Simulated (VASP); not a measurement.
A run of VASP 6.6.1 is set up as follows.

File INCAR:

```
PREC = Accurate
ENCUT = 520
EDIFF = 1E-7
ISMEAR = -1
SIGMA = 0.1
LREAL = False
LASPH = True
NELM = 100
ALGO = Normal
ISIF = 2
LWAVE = False
LCHARG = False
GGA = PS
NBANDS = 59
```

Contents of KPOINTS:

```
regular mesh
0
Gamma
  5 5 5
```

The input POSCAR:

```
BaVO4
1.0
   -3.8119501562      3.8119501562      3.4182581751
    3.8119501562     -3.8119501562      3.4182581751
    3.8119501562      3.8119501562     -3.4182581751
Ba V O
2 2 8
Direct
    0.8750000000      0.1250000000      0.7500000000
    0.1250000000      0.8750000000      0.2500000000
    0.6250000000      0.3750000000      0.2500000000
    0.3750000000      0.6250000000      0.7500000000
    0.6442696460      0.2200238960      0.4242457500
    0.2200238960      0.2957781460      0.5757542500
    0.2957781460      0.2200238960      0.0757542500
    0.2200238960      0.6442696460      0.9242457500
    0.3557303540      0.7799761040      0.5757542500
    0.7799761040      0.3557303540      0.0757542500
    0.7042218540      0.7799761040      0.9242457500
    0.7799761040      0.7042218540      0.4242457500
```

Potentials or basis: VASP PAW PBE potentials, release 64 (Ba_sv, V_sv, O).

The run is started by

```bash
$ cat potpaw_PBE.64/Ba_sv/POTCAR potpaw_PBE.64/V_sv/POTCAR potpaw_PBE.64/O/POTCAR > POTCAR
$ mpirun -np 1 vasp_std > vasp.out
```

What does it give for the largest force?

0.047 eV/Å.

Estimate the pressure.

6.5 GPa.

Estimate the band gap on the k mesh.

zero (bands 47 and 48 overlap by 0.31 eV).

Forces on the atoms (eV/Å):
```
Ba   0.000  0.000  0.000
Ba   0.000  0.000  0.000
V    0.000  0.000  0.000
V    0.000  0.000  0.000
O    0.000  0.046 -0.007
O   -0.046  0.000 -0.007
O    0.000 -0.046 -0.007
O    0.046  0.000 -0.007
O    0.000 -0.046  0.007
O   -0.046  0.000  0.007
O    0.000  0.046  0.007
O    0.046  0.000  0.007
```

Caveat: the cell stands under pressure; the PAW data sets were made with another functional, which shifts forces and pressure a little; spin-orbit coupling is left out, which moves the levels of the heavy elements; the run has no spin polarisation; semilocal functionals often make such compounds metallic where correlation or magnetic order opens a gap, which also shifts bond lengths. With open d or f shells a metallic result of PBEsol can be an artefact of self-interaction; +U or a hybrid may open a gap.

Timing: the PBEsol single point behind this (12 atoms in its input) took 4.3 min of wall time on one MPI rank of Intel Xeon Platinum 8259CL (Skylake/Cascade Lake). The host was shared with other jobs.
